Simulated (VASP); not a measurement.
A run of VASP 6.6.1 is set up as follows.

The input INCAR:

```
SYSTEM = TiC
  PREC = Accurate
  ENCUT = 520
  EDIFF = 1E-6
  ISMEAR = -1
  SIGMA = 0.05
  LREAL = .False.
  LASPH = .True.
  NELM = 60
  ALGO = Normal
  ISIF = 2
  LWAVE = .False.
  LCHARG = .False.
  GGA = PE
  NBANDS = 15
```

File KPOINTS:

```
Automatic mesh
0
Gamma
  15 15 15
  0 0 0
```

The input POSCAR:

```
TiC
1.0
    0.0000000000      2.3641273733      2.3641273733
    2.3641273733      0.0000000000      2.3641273733
    2.3641273733      2.3641273733      0.0000000000
Ti C
1 1
Direct
    0.0000000000      0.0000000000      0.0000000000
    0.2500000000      0.2500000000      0.2500000000
```

Potentials or basis: VASP PAW PBE potentials, release 64 (Ti_sv, C).

Command:

```console
$ cat potpaw_PBE.64/Ti_sv/POTCAR potpaw_PBE.64/C/POTCAR > POTCAR
$ mpirun -np 1 vasp_std > vasp.out
```

Question: Estimate the band gap on the k mesh.

Answer: 0.57 eV.

Question: Estimate the pressure.

Answer: 0.1 GPa.

Caveat: an odd mesh through Γ misses points on the zone boundary, where band edges can lie.

The PBE single point behind this (2 atoms in its input) needed 48 s of wall time on one MPI rank of Intel Xeon Platinum 8259CL (Skylake/Cascade Lake). The host was shared with other jobs, which can slow a run.
